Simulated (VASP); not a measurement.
# Sb (P6_3/mmc) in VASP: further runs

The runs below take Sb through electric field gradients, with LDA.

Everything below comes from runs of VASP 6.6.1. Logs are shortened: lines on timing, memory, paths and dates and some standing lists are left out, and cuts for length are marked.

## 1. The cell of the first run

It takes space group P6_3/mmc (No. 194, hexagonal). The conventional cell has a = 3.403 Å, b = 3.403 Å, c = 5.330 Å, α = 90.00°, β = 90.00°, γ = 120.00°. Within 4.4 Å of Sb (site symmetry -6m2) lie 12 Sb at 3.31 to 3.40 Å.

This isn't the form of Sb at room conditions, which is rhombohedral.

## 2. Electric field gradients, LDA (equal xx and yy strain of +1 %)

INCAR

```
PREC = Accurate ; ENCUT = 400
EDIFF = 1E-8 ; ISMEAR = -1
SIGMA = 0.03 ; LREAL = F
LASPH = T ; NELM = 120
ALGO = Normal ; ISIF = 2
LWAVE = F ; LCHARG = F
GGA = CA ; LEFG = T
NBANDS = 12 ; GGA_COMPAT = F
```

KPOINTS

```
regular mesh
0
Gamma
  12 12 7
```

POSCAR

```
Sb
1.0
    3.4026901813      0.0000000000      0.0000000000
   -1.7013450907      2.9468161382      0.0000000000
    0.0000000000      0.0000000000      5.3300000000
Sb
2
Direct
    0.3333333333      0.6666666667      0.2500000000
    0.6666666667      0.3333333333      0.7500000000
```

Potentials or basis: VASP PAW LDA potentials, release 64 (Sb).

The run is started by

```console
> cat potpaw_LDA.64/Sb/POTCAR > POTCAR
> mpirun -np 1 vasp_std > vasp.out
```

OUTCAR:

```text
PREC = Accurate
   ENCUT = 400
   EDIFF = 1E-8
   ISMEAR = -1
   LREAL = F
   LASPH = T
   NELM = 120
   ISIF = 2
   GGA = CA

 ion  position               nearest neighbor table
   1  0.333  0.667  0.250-   2 3.31   2 3.31   2 3.31   2 3.31   2 3.31   2 3.31
   2  0.667  0.333  0.750-   1 3.31   1 3.31   1 3.31   1 3.31   1 3.31   1 3.31

  LATTYP: Found a hexagonal cell.
 ALAT       =     3.4026901813
 C/A-ratio  =     1.5664076704

  Lattice vectors:

 A1 = (   3.4026901813,   0.0000000000,   0.0000000000)
 A2 = (  -1.7013450907,   2.9468161382,   0.0000000000)
 A3 = (   0.0000000000,   0.0000000000,   5.3300000000)

Analysis of symmetry for initial positions (statically):
=====================================================================
 Subroutine PRICEL returns:
 Original cell was already a primitive cell.

 Routine SETGRP: Setting up the symmetry group for a
 hexagonal supercell.

 Subroutine GETGRP returns: Found 24 space group operations
 (whereof 12 operations were pure point group operations)
 out of a pool of 24 trial point group operations.

The static configuration has the point symmetry D_3d.
 The point group associated with its full space group is D_6h.

Analysis of symmetry for dynamics (positions and initial velocities):
=====================================================================
 Subroutine PRICEL returns:
 Original cell was already a primitive cell.

 Routine SETGRP: Setting up the symmetry group for a
 hexagonal supercell.

 Subroutine GETGRP returns: Found 24 space group operations
 (whereof 12 operations were pure point group operations)
 out of a pool of 24 trial point group operations.

The dynamic configuration has the point symmetry D_3d.
 The point group associated with its full space group is D_6h.

 Subroutine INISYM returns: Found 24 space group operations
 (whereof 12 operations are pure point group operations),
 and found     1 'primitive' translations

----------------------------------------------------------------------------------------

                                     Primitive cell

  volume of cell :      53.4445

  direct lattice vectors                    reciprocal lattice vectors
[... 137 lines left out ...]
 val. band max:        8.4566511676   @ k =   0.5000   0.0000   0.2857
 cond. band min:       8.5360736987   @ k =   0.5000   0.0000   0.0000
 fundamental gap:      0.0794225311
 Fermi energy:         8.5236850314

 k-point     1 :       0.0000    0.0000    0.0000
  band No.  band energies     occupation
      1      -4.4997      2.00000
      2      -0.3318      2.00000
      3       2.7428      2.00000
      4      11.5884      0.00000
      5      11.5884      0.00000
      6      13.3653      0.00000
      7      13.3653      0.00000
      8      14.4294      0.00000
      9      15.6872      0.00000
     10      17.2475      0.00000
     11      18.1236      0.00000
     12      18.1236      0.00000
[... 331 lines left out ...]
 k-point    24 :       0.3333   -0.0000    0.1429
  band No.  band energies     occupation
      1      -2.5499      2.00000
      2       0.5166      2.00000
      3       4.3579      2.00000
      4       5.8065      2.00000
      5       7.4987      2.00000
      6       9.1419      0.00000
      7      11.0054      0.00000
      8      12.2440      0.00000
      9      13.4413      0.00000
     10      15.6737      0.00000
     11      17.4924      0.00000
     12      18.0971      0.00000

 [... further k-points ...]

------------------------ aborting loop because EDIFF is reached ----------------------------------------

  FORCE on cell =-STRESS in cart. coord.  units (eV):
  Direction    XX          YY          ZZ          XY          YZ          ZX
  --------------------------------------------------------------------------------------
  -------------------------------------------------------------------------------------
  Total       -0.7329861     -0.7329861     -1.0910883      0.0000000      0.0000000      0.0000000
  in kB      -21.9737235    -21.9737235    -32.7090421      0.0000000      0.0000000      0.0000000
  external PRESSURE =     -25.5521630 kB  Pullay stress =       0.0000000 kB

 VOLUME and BASIS-vectors are now :
 -----------------------------------------------------------------------------
  energy-cutoff  :      400.00
  volume of cell :       53.44
      direct lattice vectors                 reciprocal lattice vectors
     3.402690181  0.000000000  0.000000000     0.293885116  0.169674651  0.000000000
    -1.701345091  2.946816138  0.000000000     0.000000000  0.339349302  0.000000000
     0.000000000  0.000000000  5.330000000     0.000000000  0.000000000  0.187617261

 POSITION                                       TOTAL-FORCE (eV/Angst)
 -----------------------------------------------------------------------------------
     -0.00000      1.96454      1.33250         0.000000     -0.000000      0.000000
      1.70135      0.98227      3.99750        -0.000000      0.000000      0.000000
 -----------------------------------------------------------------------------------
    total drift:                               -0.000000      0.000000      0.000000

  FREE ENERGIE OF THE ION-ELECTRON SYSTEM (eV)
  ---------------------------------------------------
  free  energy   TOTEN  =        -9.1378795569 eV

  energy  without entropy=       -9.1353936489  energy(sigma->0) =       -9.13663660

 Electric field gradients (V/A^2)
---------------------------------------------------------------------
 ion       V_xx      V_yy      V_zz      V_xy      V_xz      V_yz
---------------------------------------------------------------------
   1     -10.418   -10.417    20.835     0.000     0.000    -0.000
   2     -10.418   -10.417    20.835     0.000    -0.000     0.000
---------------------------------------------------------------------

 Electric field gradients after diagonalization (V/A^2)
 (convention: |V_zz| > |V_xx| > |V_yy|)
----------------------------------------------------------------------
 ion       V_xx      V_yy      V_zz     asymmetry (V_yy - V_xx)/ V_zz
----------------------------------------------------------------------
   1     -10.418   -10.417    20.835       0.000
   2     -10.418   -10.417    20.835       0.000
----------------------------------------------------------------------

           NMR quadrupolar parameters

 Cq : quadrupolar parameter    Cq=e*Q*V_zz/h
 eta: asymmetry parameters     (V_yy - V_xx)/ V_zz
 Q  : nuclear electric quadrupole moment in mb (millibarn)
----------------------------------------------------------------------
 ion       Cq(MHz)       eta       Q (mb)
----------------------------------------------------------------------
   1       0.050       0.000       1.000
   2       0.050       0.000       1.000
----------------------------------------------------------------------
```

OSZICAR:

```text
N       E                     dE             d eps       ncg     rms          rms(c)
DAV:   1     0.288103277264E+02    0.28810E+02   -0.30606E+03  1824   0.535E+02
DAV:   2    -0.756308650759E+01   -0.36373E+02   -0.35445E+02  2424   0.997E+01
DAV:   3    -0.914040852694E+01   -0.15773E+01   -0.15532E+01  2276   0.231E+01
DAV:   4    -0.915254966453E+01   -0.12141E-01   -0.12140E-01  2084   0.252E+00
DAV:   5    -0.915268501559E+01   -0.13535E-03   -0.13535E-03  2192   0.283E-01    0.258E+00
DAV:   6    -0.914299859987E+01    0.96864E-02   -0.40308E-03  2016   0.283E-01    0.147E+00
DAV:   7    -0.913790275572E+01    0.50958E-02   -0.72447E-03  1904   0.380E-01    0.303E-02
DAV:   8    -0.913788040797E+01    0.22348E-04   -0.84343E-05  2216   0.649E-02    0.152E-02
DAV:   9    -0.913788021672E+01    0.19125E-06   -0.16394E-06  2052   0.953E-03    0.406E-03
DAV:  10    -0.913787957253E+01    0.64419E-06   -0.59867E-07  2064   0.378E-03    0.344E-03
DAV:  11    -0.913787955690E+01    0.15628E-07   -0.11790E-08  1628   0.751E-04    0.184E-04
DAV:  12    -0.913787955688E+01    0.25636E-10   -0.15122E-09  1188   0.290E-04
   1 F= -.91378796E+01 E0= -.91366366E+01  d E =-.248591E-02
```

Wall time 29 s (1 thread of Intel Xeon 8481C, shared host); peak memory 0.15 GiB.

Results:

| Item | Value |
| --- | --- |
| Free energy | -9.1379 eV |
| Pressure | -2.6 GPa |
| Band gap on the k mesh | zero (bands 5 and 6 overlap by 6.58 eV) |
| Largest electric field gradient by atom | Sb +20.8 V/Å² |

Electric field gradients, principal values (V/Å²):
```
atom    least   middle  greatest (by size)
1 Sb  -10.417  -10.418              20.835
2 Sb  -10.417  -10.418              20.835
```

Caveat: the cell differs from its parent crystal (equal xx and yy strain of +1 %); without QUAD_EFG the Cq values of the log hold for a quadrupole moment of 1 mb, not for the nuclei; spin-orbit coupling is left out, which moves the levels of the heavy elements.

## 3. Electric field gradients, LDA (zz strain of -2 %)

INCAR

```
SYSTEM = Sb
  ALGO = Normal
  EDIFF = 1E-8
  ENCUT = 400
  GGA_COMPAT = .FALSE.
  ISIF = 2
  ISMEAR = -1
  LASPH = .TRUE.
  LCHARG = .FALSE.
  LEFG = .TRUE.
  LREAL = .FALSE.
  LWAVE = .FALSE.
  NBANDS = 12
  NELM = 120
  PREC = Accurate
  SIGMA = 0.03
```

KPOINTS

```
k-points
0
G
  12 12 7
  0 0 0
```

POSCAR

```
Sb
1.0
    3.3690001795      0.0000000000      0.0000000000
   -1.6845000898      2.9176397408      0.0000000000
    0.0000000000      0.0000000000      5.2234000000
Sb
2
Direct
    0.3333333333      0.6666666667      0.2500000000
    0.6666666667      0.3333333333      0.7500000000
```

Potentials or basis: VASP PAW LDA potentials, release 64 (Sb).

The run is started by

```console
> cat potpaw_LDA.64/Sb/POTCAR > POTCAR
> mpirun -np 1 vasp_std > vasp.out
```

OUTCAR:

```text
SYSTEM = Sb
   EDIFF = 1E-8
   ENCUT = 400
   ISIF = 2
   ISMEAR = -1
   LASPH = .TRUE.
   LREAL = .FALSE.
   NELM = 120
   PREC = Accurate

 ion  position               nearest neighbor table
   1  0.333  0.667  0.250-   2 3.26   2 3.26   2 3.26   2 3.26   2 3.26   2 3.26
   2  0.667  0.333  0.750-   1 3.26   1 3.26   1 3.26   1 3.26   1 3.26   1 3.26

  LATTYP: Found a hexagonal cell.
 ALAT       =     3.3690001795
 C/A-ratio  =     1.5504303122

  Lattice vectors:

 A1 = (   3.3690001795,   0.0000000000,   0.0000000000)
 A2 = (  -1.6845000898,   2.9176397408,   0.0000000000)
 A3 = (   0.0000000000,   0.0000000000,   5.2234000000)
[... 576 lines left out ...]
  free  energy   TOTEN  =        -9.1557646106 eV

  energy  without entropy=       -9.1531080983  energy(sigma->0) =       -9.15443635

 Electric field gradients (V/A^2)
---------------------------------------------------------------------
 ion       V_xx      V_yy      V_zz      V_xy      V_xz      V_yz
---------------------------------------------------------------------
   1     -10.604   -10.604    21.208     0.000     0.000    -0.000
   2     -10.604   -10.604    21.208     0.000    -0.000     0.000
---------------------------------------------------------------------

 Electric field gradients after diagonalization (V/A^2)
 (convention: |V_zz| > |V_xx| > |V_yy|)
----------------------------------------------------------------------
 ion       V_xx      V_yy      V_zz     asymmetry (V_yy - V_xx)/ V_zz
----------------------------------------------------------------------
   1     -10.604   -10.604    21.208       0.000
   2     -10.604   -10.604    21.208       0.000
----------------------------------------------------------------------

           NMR quadrupolar parameters

 Cq : quadrupolar parameter    Cq=e*Q*V_zz/h
 eta: asymmetry parameters     (V_yy - V_xx)/ V_zz
 Q  : nuclear electric quadrupole moment in mb (millibarn)
----------------------------------------------------------------------
 ion       Cq(MHz)       eta       Q (mb)
----------------------------------------------------------------------
   1       0.051       0.000       1.000
   2       0.051       0.000       1.000
----------------------------------------------------------------------
```

stdout:

```text
POSCAR found type information on POSCAR Sb
 POSCAR found :  1 types and       2 ions
 scaLAPACK will be used
 LDA part: xc-table for (Slater(with rela. corr.)+CA(PZ))
 , standard interpolation
 POSCAR, INCAR and KPOINTS ok, starting setup
 FFT: planning ... GRIDC
 FFT: planning ... GRID_SOFT
 FFT: planning ... GRID
 WAVECAR not read
 entering main loop
ion   1

ion   2
```

It took 17 s on 1 thread of Intel Xeon 8481C, shared host; peak memory 0.15 GiB.

What came out:

* Free energy: -9.1558 eV
* Pressure: 0.2 GPa
* Band gap on the k mesh: zero (bands 5 and 6 overlap by 6.83 eV)
* Largest electric field gradient by atom: Sb +21.2 V/Å²

Electric field gradients, principal values (V/Å²):
| atom | least | middle | greatest (by size) |
| --- | --- | --- | --- |
| 1 Sb | -10.604 | -10.604 | 21.208 |
| 2 Sb | -10.604 | -10.604 | 21.208 |

Caveat: the cell differs from its parent crystal (zz strain of -2 %); without QUAD_EFG the Cq values of the log hold for a quadrupole moment of 1 mb, not for the nuclei; spin-orbit coupling is left out, which moves the levels of the heavy elements.

## 4. Electric field gradients, LDA (zz strain of -1 %)

INCAR

```
ALGO     = Normal         # electronic algorithm
EDIFF    = 1E-8           # SCF threshold, eV
ENCUT    = 400            # plane-wave cutoff, eV
GGA_COMPAT= F            
ISIF     = 2              # what is computed and relaxed
ISMEAR   = -1             # smearing method
LASPH    = T              # aspherical terms in the spheres
LCHARG   = F              # write CHGCAR
LEFG     = T            
LREAL    = F              # projectors in reciprocal space
LWAVE    = F              # write WAVECAR
NBANDS   = 12             # bands
NELM     = 120            # most SCF steps
PREC     = Accurate       # precision mode
SIGMA    = 0.03           # smearing width, eV
```

KPOINTS

```
k-points
0
Gamma
  12 12 7
```

Edit POSCAR of step 3 so:

```diff
@@ -4,3 +4,3 @@
    -1.6845000898      2.9176397408      0.0000000000
-    0.0000000000      0.0000000000      5.2234000000
+    0.0000000000      0.0000000000      5.2767000000
 Sb
```

Potentials or basis: VASP PAW LDA potentials, release 64 (Sb).

The run is started by

```console
> cat potpaw_LDA.64/Sb/POTCAR > POTCAR
> mpirun -np 1 vasp_std > vasp.out
```

OUTCAR:

```text
EDIFF = 1E-8
   ENCUT = 400
   ISIF = 2
   ISMEAR = -1
   LASPH = T
   LREAL = F
   NELM = 120
   PREC = Accurate

 ion  position               nearest neighbor table
   1  0.333  0.667  0.250-   2 3.28   2 3.28   2 3.28   2 3.28   2 3.28   2 3.28
   2  0.667  0.333  0.750-   1 3.28   1 3.28   1 3.28   1 3.28   1 3.28   1 3.28

  LATTYP: Found a hexagonal cell.
 ALAT       =     3.3690001795
 C/A-ratio  =     1.5662510296

  Lattice vectors:

 A1 = (   3.3690001795,   0.0000000000,   0.0000000000)
 A2 = (  -1.6845000898,   2.9176397408,   0.0000000000)
 A3 = (   0.0000000000,   0.0000000000,   5.2767000000)

Analysis of symmetry for initial positions (statically):
=====================================================================
 Subroutine PRICEL returns:
 Original cell was already a primitive cell.

 Routine SETGRP: Setting up the symmetry group for a
[... 553 lines left out ...]
  energy-cutoff  :      400.00
  volume of cell :       51.87
      direct lattice vectors                 reciprocal lattice vectors
     3.369000179  0.000000000  0.000000000     0.296823968  0.171371398  0.000000000
    -1.684500090  2.917639741  0.000000000     0.000000000  0.342742795  0.000000000
     0.000000000  0.000000000  5.276700000     0.000000000  0.000000000  0.189512385

 POSITION                                       TOTAL-FORCE (eV/Angst)
 -----------------------------------------------------------------------------------
     -0.00000      1.94509      1.31917        -0.000000      0.000000      0.000000
      1.68450      0.97255      3.95752         0.000000     -0.000000      0.000000
 -----------------------------------------------------------------------------------
    total drift:                               -0.000000      0.000000      0.000000

  FREE ENERGIE OF THE ION-ELECTRON SYSTEM (eV)
  ---------------------------------------------------
  free  energy   TOTEN  =        -9.1534539561 eV

  energy  without entropy=       -9.1508448578  energy(sigma->0) =       -9.15214941

 Electric field gradients (V/A^2)
---------------------------------------------------------------------
 ion       V_xx      V_yy      V_zz      V_xy      V_xz      V_yz
---------------------------------------------------------------------
   1     -10.444   -10.444    20.888     0.000     0.000    -0.000
   2     -10.444   -10.444    20.888     0.000    -0.000     0.000
---------------------------------------------------------------------

 Electric field gradients after diagonalization (V/A^2)
 (convention: |V_zz| > |V_xx| > |V_yy|)
----------------------------------------------------------------------
 ion       V_xx      V_yy      V_zz     asymmetry (V_yy - V_xx)/ V_zz
----------------------------------------------------------------------
   1     -10.444   -10.444    20.888       0.000
   2     -10.444   -10.444    20.888       0.000
----------------------------------------------------------------------

           NMR quadrupolar parameters

 Cq : quadrupolar parameter    Cq=e*Q*V_zz/h
 eta: asymmetry parameters     (V_yy - V_xx)/ V_zz
 Q  : nuclear electric quadrupole moment in mb (millibarn)
----------------------------------------------------------------------
 ion       Cq(MHz)       eta       Q (mb)
----------------------------------------------------------------------
   1       0.051       0.000       1.000
   2       0.051       0.000       1.000
----------------------------------------------------------------------
```

stdout:

```text
POSCAR found type information on POSCAR Sb
 POSCAR found :  1 types and       2 ions
 scaLAPACK will be used
 LDA part: xc-table for (Slater(with rela. corr.)+CA(PZ))
 , standard interpolation
 POSCAR, INCAR and KPOINTS ok, starting setup
 FFT: planning ... GRIDC
 FFT: planning ... GRID_SOFT
 FFT: planning ... GRID
 WAVECAR not read
 entering main loop
ion   1

ion   2
```

It took 26 s on 1 thread of Intel Xeon 8481C, shared host; peak memory 0.15 GiB.

What came out:

- Free energy: -9.1535 eV
- Pressure: -0.6 GPa
- Band gap on the k mesh: zero (bands 5 and 6 overlap by 6.85 eV)
- Largest electric field gradient by atom: Sb +20.9 V/Å²

Stress tensor (GPa, compression positive):
```
-0.20  0.00  0.00
 0.00 -0.20  0.00
 0.00  0.00 -1.31
```

Levels at points of the mesh, in eV from the Fermi level:
| k point | band 2 | band 3 | band 4 | band 5 | band 6 | band 7 | band 8 | band 9 |
| --- | --- | --- | --- | --- | --- | --- | --- | --- |
| (0.00, 0.00, 0.00) | -8.91 | -5.97 | 3.19 | 3.19 | 5.03 | 5.03 | 6.17 | 7.29 |
| (0.50, 0.00, 0.00) | -8.30 | -4.22 | -2.85 | -2.44 | -0.19 | 0.01 | 3.77 | 4.19 |

Electric field gradients, principal values (V/Å²):
| atom | least | middle | greatest (by size) |
| --- | --- | --- | --- |
| 1 Sb | -10.444 | -10.444 | 20.888 |
| 2 Sb | -10.444 | -10.444 | 20.888 |

Caveat: the cell differs from its parent crystal (zz strain of -1 %); without QUAD_EFG the Cq values of the log hold for a quadrupole moment of 1 mb, not for the nuclei; spin-orbit coupling is left out, which moves the levels of the heavy elements.

[end of part 1 of 2]

The gap in the log of VASP goes by the Fermi energy; the results here count the filled bands.